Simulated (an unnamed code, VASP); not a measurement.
## One calculation of Li2O, two programs

```
CELL_PARAMETERS angstrom
-1.44213 1.44190 2.82463
1.44213 -1.44190 2.82463
1.44213 1.44190 -2.82463
ATOMIC_POSITIONS crystal
Li 0.33671 0.83671 0.50000
Li 0.66329 0.16329 0.50000
O 0.00000 0.50000 0.50000
```

Alike in both runs: functional PBE; k mesh 6 × 6 × 6; occupations gaussian, width 0.15 eV; no spin polarisation.

The unnamed code relaxed the structure, and its values are those at the end. VASP's run is a single point on that final structure, the one shown.

|  | VASP | unnamed code |
| --- | --- | --- |
| version | VASP 6.6.1 | unnamed code |
| potentials or method | VASP PAW PBE potentials, release 64 (Li_sv, O), cutoff 750 eV | scalar-relativistic, plane waves, PAW |
| valence electrons in the cell | 12 | 12 |

```tsv
	VASP	unnamed code	unnamed code less VASP
gap on the k mesh at the Fermi level (eV)	4.74	4.74	-0.003
least direct gap on the mesh (eV)	4.96	4.96	-0.004
pressure (GPa)	-0.3	0.0	+0.33
rms of the force components (eV/Å)	0.010	0.000	-0.0097
```

The k mesh is coarse, so the values compare programs but aren't converged.

Run times:

|  | unnamed code | VASP |
| --- | --- | --- |
| wall time | 14 s | not given |
| run on | 1 thread | 1 core |
| processor | Arm Neoverse V2 | Intel Xeon 8259CL |
| launch command | `dft run input.yaml --threads 1 --pin off --max-ram 2560MiB --backend cpu --events-out ev --progress --plain --runs-dir out` | `mpirun -np 1 vasp_std > vasp.out` |

Each time is that of a single run on a host shared with other jobs, which can slow it. The unnamed code's time covers its whole relaxation, of 13 steps. The unnamed code was a development build. These times show the scale of the cost.
